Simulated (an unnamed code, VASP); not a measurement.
**One calculation of GaAs, two programs**

```
CELL_PARAMETERS angstrom
0.00000 2.87509 2.87509
2.87509 0.00000 2.87509
2.87509 2.87509 0.00000
ATOMIC_POSITIONS crystal
Ga 0.00000 0.00000 0.00000
As 0.75000 0.75000 0.75000
```

Alike in both runs: task relaxation of cell and atoms; functional r2SCAN; dispersion rVV10; k mesh 10 × 10 × 10; occupations gaussian, width 0.02 eV; no spin polarisation.

|  | VASP | unnamed code |
| --- | --- | --- |
| version | VASP 6.6.1 | unnamed code |
| potentials or method | VASP PAW PBE potentials, release 64 (Ga_d, As) | scalar-relativistic, plane waves, PAW |
| plane-wave cutoff (eV) | 550 | 500 |
| valence electrons in the cell | 18 | 28 |

```csv
,VASP,unnamed code,unnamed code less VASP
"gap on the k mesh at the Fermi level, each at its own relaxed structure (eV)",0.99,1.04,+0.044
relaxed volume (Å³/atom),22.56,22.49,-0.064
relaxed length of the cell vector where the two differ most in proportion (Å),3.996,3.992,-0.0038
```

VASP's potentials were made for PBE, not for r2SCAN. VASP's potentials hold 18 valence electrons a cell and the unnamed code's 28, so a difference there can come from the potentials and not from the codes.

Run times:

- unnamed code: 47 s of wall time on 2 threads of an Intel Xeon Platinum 8259CL (Skylake/Cascade Lake), started by `dft run input.yaml --threads 2 --pin off --max-ram 5120MiB --backend cpu --events-out ev --progress --plain --runs-dir out`.

Each time is that of a single run on a host shared with other jobs, which can slow it. The unnamed code's time covers its whole relaxation, of 5 steps. The unnamed code was a development build. These times show the scale of the cost.
